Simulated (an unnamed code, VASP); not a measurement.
## One calculation of Bi, two programs

```
CELL_PARAMETERS angstrom
-1.76025 1.76025 2.55764
1.76025 -1.76025 2.55764
1.76025 1.76025 -2.55764
ATOMIC_POSITIONS crystal
Bi 0.00000 0.00000 0.00000
```

Alike in both runs: task single point; functional PBE; dispersion D3(BJ); k mesh 18 × 18 × 18; occupations gaussian, width 0.15 eV; no spin polarisation.

|  | VASP | unnamed code |
| --- | --- | --- |
| version | VASP 6.6.1 | unnamed code |
| potentials or method | VASP PAW PBE potentials, release 64 (Bi_d) | scalar-relativistic, plane waves, PAW |
| plane-wave cutoff (eV) | 520 | 420 |
| valence electrons in the cell | 15 | 15 |

```csv
,VASP,unnamed code,unnamed code less VASP
gap on the k mesh at the Fermi level (eV),none,none,-
pressure (GPa),-2.5,-2.4,+0.05
"traceless stress, the component that is largest in VASP (GPa)",0.22,0.22,+0.001
```

A gap of «none» marks a metal or a gap that the smearing closes.

Spin-orbit coupling is off throughout.

Time and hardware:

|  | VASP | unnamed code |
| --- | --- | --- |
| wall time | not given | 6.5 s |
| run on | 1 core | 1 thread |
| processor | AMD EPYC 9R45 (Zen 5) | Intel Xeon 6975P-C (Granite Rapids) |
| launch command | `mpirun -np 1 vasp_std > vasp.out` | `dft run input.yaml --threads 1 --pin off --max-ram 2048MiB --backend cpu --events-out ev --progress --plain --runs-dir out` |

Each time is that of a single run on a host shared with other jobs, which can slow it. A run may also have computed things that aren't shown. The unnamed code was a development build. These times show the scale of the cost.
